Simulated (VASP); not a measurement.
Wanted: the native input for a VASP 6.6.1 run.

- Task: relaxation of cell and atoms
- Functional: PBE
- Potentials or basis: VASP PAW PBE potentials, release 64 (Ba_sv, H)
- Cutoff: 500 eV
- k mesh: 15 × 15 × 14
- Occupations: gaussian, width 0.1 eV
- Spin: no spin polarisation
- Target pressure: 45 GPa
- Dipole correction: no
- Further INCAR settings: ALGO = Normal; EDIFF = 1e-07; IBRION = 2; EDIFFG = -0.002; NSW = 100; ISIF = 3

The structure of BaH2 lies in POSCAR:

```
BaH2
1.0
    3.2715852130      0.0000000000      0.0000000000
   -1.6357926065      2.8332759051      0.0000000000
    0.0000000000      0.0000000000      2.9786665862
Ba H
1 2
Direct
    0.0000000000      0.0000000000      0.0000000000
    0.3333333333      0.6666666667      0.5000000000
    0.6666666667      0.3333333333      0.5000000000
```

These files were run (other wordings do the same):

INCAR

```
SYSTEM = BaH2
ALGO = Normal
EDIFF = 1E-7
EDIFFG = -0.002
ENCUT = 500
GGA = PE
GGA_COMPAT = .False.
IBRION = 2
ISIF = 3
ISMEAR = 0
LASPH = .True.
LCHARG = .False.
LREAL = .False.
LWAVE = .False.
NELM = 120
NELMIN = 4
NSW = 100
PREC = Accurate
PSTRESS = 450.0
SIGMA = 0.1
```

KPOINTS

```
k-points
0
Gamma
  15 15 14
  0 0 0
```

Potentials or basis: VASP PAW PBE potentials, release 64 (Ba_sv, H).

Run with:

```console
$ cat potpaw_PBE.64/Ba_sv/POTCAR potpaw_PBE.64/H/POTCAR > POTCAR
$ mpirun -np 1 vasp_std > vasp.out
```

Results of the run:

The relaxed volume is 9.63 Å³/atom and the relaxed cell is a = 3.334 Å, b = 3.334 Å, c = 3.002 Å, α = 90.00°, β = 90.00°, γ = 120.00°. The space group after relaxing (to 0.1 Å) is P6/mmm (No. 191). The energy change on relaxing (the run minimises the enthalpy) is -132.2 meV/atom. The ionic steps are 5. The pressure after relaxing is 45.0 GPa and the band gap on the k mesh is zero (bands 6 and 7 overlap by 1.87 eV).

Caveat: the cell is relaxed towards a set pressure, so the run minimises the enthalpy, not the energy; spin-orbit coupling is left out, which moves the levels of the heavy elements.

Run time: 120 s on 1 thread of Intel(R) Xeon(R) Processor (Emerald Rapids), on a shared host, peak memory 0.2 GiB.
